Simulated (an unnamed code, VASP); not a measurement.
**Nb3Sn in VASP and in the unnamed code**

INCAR

```
SYSTEM = Nb3Sn
ALGO = Normal
EDIFF = 1E-6
EDIFFG = -0.03
ENCUT = 600
GGA = RE
IBRION = 2
ISIF = 3
ISMEAR = -1
IVDW = 12
LASPH = .True.
LCHARG = .False.
LREAL = .False.
LWAVE = .False.
NELM = 60
NSW = 80
PREC = Accurate
SIGMA = 0.05
```

File KPOINTS:

```
k-points
0
Gamma
  5 5 5
  0 0 0
```

The input POSCAR:

```
Nb3Sn
1.0
    5.2821000000      0.0000000000      0.0000000000
    0.0000000000      5.2821000000      0.0000000000
    0.0000000000      0.0000000000      5.2821000000
Nb Sn
6 2
Direct
    0.2500000000      0.0000000000      0.5000000000
    0.5000000000      0.7500000000      0.0000000000
    0.7500000000      0.0000000000      0.5000000000
    0.5000000000      0.2500000000      0.0000000000
    0.0000000000      0.5000000000      0.7500000000
    0.0000000000      0.5000000000      0.2500000000
    0.0000000000      0.0000000000      0.0000000000
    0.5000000000      0.5000000000      0.5000000000
```

Input for the unnamed code:

```yaml
crystal:
  lattice:
    a: 5.2821
    b: 5.2821
    c: 5.2821
    alpha: 90.0
    beta: 90.0
    gamma: 90.0
  atoms:
    - { symbol: Nb, position: [0.25, 0.0, 0.5] }
    - { symbol: Nb, position: [0.5, 0.75, 0.0] }
    - { symbol: Nb, position: [0.75, 0.0, 0.5] }
    - { symbol: Nb, position: [0.5, 0.25, 0.0] }
    - { symbol: Nb, position: [0.0, 0.5, 0.75] }
    - { symbol: Nb, position: [0.0, 0.5, 0.25] }
    - { symbol: Sn, position: [0.0, 0.0, 0.0] }
    - { symbol: Sn, position: [0.5, 0.5, 0.5] }
kpoints:
  mp_grid:
    grid: [5, 5, 5]
    shift: [0.0, 0.0, 0.0]
hamiltonian:
  xc: revpbe
  dispersion: d3bj
scf:
  occupations:
    method: fermi_dirac
    width: 0.05
relax:
  f_tol: 0.03
  cell: {}
```

Alike in both runs: task relaxation of cell and atoms; functional revPBE; dispersion D3(BJ); k mesh 5 × 5 × 5; occupations fermi-dirac, width 0.05 eV; no spin polarisation.

|  | VASP | unnamed code |
| --- | --- | --- |
| version | VASP 6.6.1 | unnamed code |
| potentials or method | VASP PAW PBE potentials, release 64 (Nb_sv, Sn_d), cutoff 600 eV | plane waves, PAW |
| valence electrons in the cell | 106 | 106 |

|  | VASP | unnamed code | unnamed code less VASP |
| --- | --- | --- | --- |
| relaxed volume (Å³/atom) | 17.80 | 17.81 | +0.009 |
| relaxed length of the cell vector where the two differ most in proportion (Å) | 5.222 | 5.223 | +0.0009 |

VASP's potentials were made for PBE, not for revPBE.
